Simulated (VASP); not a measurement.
**TiC: single point with LDA**

TiC:

```
CELL_PARAMETERS angstrom
0.00000 2.15930 2.15930
2.15930 0.00000 2.15930
2.15930 2.15930 0.00000
ATOMIC_POSITIONS crystal
Ti 0.00000 0.00000 0.00000
C 0.50000 0.50000 0.50000
```

```
Program             : VASP 6.6.1
Task                : single point
Functional          : LDA
Potentials or basis : VASP PAW LDA potentials, release 64 (Ti_sv, C)
Cutoff              : 600 eV
k mesh              : 12 × 12 × 12
Occupations         : fermi-dirac, width 0.05 eV
Spin                : no spin polarisation
```

```json
{
 "Pressure": "-10.0 GPa",
 "Band gap on the k mesh": "zero (bands 8 and 9 overlap by 1.04 eV)"
}
```

Levels at points of the mesh, in eV from the Fermi level:
| k point | band 4 | band 5 | band 6 | band 7 | band 8 | band 9 | band 10 | band 11 | band 12 | band 13 |
| --- | --- | --- | --- | --- | --- | --- | --- | --- | --- | --- |
| (0.00, 0.00, 0.00) | -32.28 | -12.27 | 0.61 | 0.61 | 0.61 | 1.68 | 1.68 | 1.68 | 1.71 | 1.71 |
| (0.50, 0.00, 0.00) | -32.33 | -8.69 | -5.89 | -2.95 | -2.95 | 2.88 | 2.88 | 4.09 | 8.23 | 8.23 |
| (0.50, 0.50, 0.00) | -32.46 | -9.98 | -3.40 | -1.72 | -0.02 | -0.02 | 2.73 | 3.49 | 3.49 | 5.93 |

Wall time 16 s on 1 thread of Intel Xeon 8481C, with other jobs on the host, peak memory 0.15 GiB.

Caveat: the cell stands under tension.
